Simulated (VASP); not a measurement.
Set up this calculation in VASP 6.6.1, as the native input.

```
Task                   : single point
Functional             : PBE
Potentials or basis    : VASP PAW PBE potentials, release 64 (Si, Ge_d)
Cutoff                 : 500 eV
k mesh                 : 4 × 5 × 5
Occupations            : gaussian, width 0.2 eV
Spin                   : no spin polarisation
Dipole correction      : no
Further INCAR settings : ALGO = Normal; EDIFF = 1e-06; NBANDS = 26
```

The structure of Si5Ge lies in POSCAR:

```
Si5Ge
1.0
    5.1868808326      0.0000000000      0.0000000000
    0.0000000000      1.7890397682      5.4314016066
    0.0000000000     -1.7890397682      5.4314016066
Si Ge
5 1
Direct
    0.0000000000      0.9504022809      0.9504022809
    0.0000000000      0.6205512435      0.6205512435
    0.0000000000      0.2842402387      0.2842402387
    0.5000000000      0.5956462770      0.5956462770
    0.5000000000      0.9455229369      0.9455229369
    0.5000000000      0.2702989630      0.2702989630
```

The cell was generated, and may not be a known phase.

One way to write it, as run:

INCAR

```
PREC = Accurate
ENCUT = 500
EDIFF = 1E-6
ISMEAR = 0
SIGMA = 0.2
LREAL = F
LASPH = T
NELM = 120
ALGO = Normal
ISIF = 2
LWAVE = F
LCHARG = F
GGA = PE
NBANDS = 26
GGA_COMPAT = F
```

KPOINTS

```
Automatic mesh
0
Gamma
  4 5 5
```

Potentials or basis: VASP PAW PBE potentials, release 64 (Si, Ge_d).

The run is started by

```sh
$ cat potpaw_PBE.64/Si/POTCAR potpaw_PBE.64/Ge_d/POTCAR > POTCAR
$ mpirun -np 1 vasp_std > vasp.out
```

It gave:

```json
{
  "Pressure": "0.2 GPa",
  "Largest force": "0.015 eV/Å",
  "Band gap on the k mesh": "zero (bands 17 and 18 overlap by 2.74 eV)"
}
```

Caveat: the k points lie up to 0.37 Å⁻¹ apart, too coarse for converged energies and pressures of a metal.

It took 2.1 min on 1 thread of Intel Xeon 8481C, on a shared host, peak memory 0.26 GiB.
